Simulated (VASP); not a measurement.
Input of a VASP 6.6.1 run:

File INCAR:

```
PREC     = Accurate       # precision mode
ENCUT    = 520            # plane-wave cutoff, eV
EDIFF    = 1E-7           # SCF threshold, eV
ISMEAR   = -1             # smearing method
SIGMA    = 0.05           # smearing width, eV
LREAL    = F              # projectors in reciprocal space
LASPH    = T              # aspherical terms in the spheres
NELM     = 150            # most SCF steps
ALGO     = Normal         # electronic algorithm
ISIF     = 2              # what is computed and relaxed
LWAVE    = F              # write WAVECAR
LCHARG   = F              # write CHGCAR
ISPIN    = 2              # spin polarisation
MAGMOM   = 1              # initial moments
LORBIT   = 11             # projections on sites
LMAXMIX  = 4              # l up to which the mixer works
GGA      = PE             # functional
NBANDS   = 16             # bands
```

The input KPOINTS:

```
Automatic mesh
0
Gamma
  14 14 14
```

File POSCAR:

```
Sc
1.0
   -1.7616520377      1.7616520377      1.7616520377
    1.7616520377     -1.7616520377      1.7616520377
    1.7616520377      1.7616520377     -1.7616520377
Sc
1
Direct
    0.0000000000      0.0000000000      0.0000000000
```

Potentials or basis: VASP PAW PBE potentials, release 64 (Sc_sv).

Launch:

```console
$ cat potpaw_PBE.64/Sc_sv/POTCAR > POTCAR
$ mpirun -np 1 vasp_std > vasp.out
```

Task: What does it give for the pressure?

Result: 8.4 GPa.

Task: Predict the net moment.

Result: 0.00 μB per cell.

Caveat: the cell stands under pressure.

Time and hardware: the PBE single point behind this needed 2.6 min of wall time on one MPI rank of Intel Xeon 8259CL. The host was shared, so the time is rough.
